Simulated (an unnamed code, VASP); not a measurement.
**Two plane-wave programs on Ge**

```
CELL_PARAMETERS angstrom
4.79477 0.00000 0.00000
-2.39738 4.15239 0.00000
0.00000 0.00000 2.70911
ATOMIC_POSITIONS crystal
Ge 0.00000 0.00000 0.00000
Ge 0.33333 0.66667 0.50000
Ge 0.66667 0.33333 0.50000
```

Alike in both runs: functional LDA; k mesh 8 × 8 × 11; occupations fermi-dirac, width 0.1 eV; no spin polarisation.

The unnamed code relaxed the structure, and its values are those at the end. VASP's run is a single point on that final structure, the one shown.

|  | VASP | unnamed code |
| --- | --- | --- |
| version | VASP 6.6.1 | unnamed code |
| potentials or method | VASP PAW LDA potentials, release 64 (Ge_d), cutoff 520 eV | plane waves (420 eV) with PAW, scalar-relativistic |
| valence electrons in the cell | 42 | 42 |

The unnamed code gave:

```
pressure (GPa) : 0.0
```

Question: Estimate VASP's values.

Answer: Pressure (GPa): 0.1.

LDA's correlation is that of Perdew and Zunger in VASP and of Perdew and Wang (1992) in the unnamed code.

Cost of the runs:

- unnamed code: 15 s of wall time on 2 threads of an Arm Neoverse V1.

Each time is that of a single run on a host shared with other jobs, which can slow it. The unnamed code's time covers its whole relaxation, of 7 steps. The unnamed code was a development build.
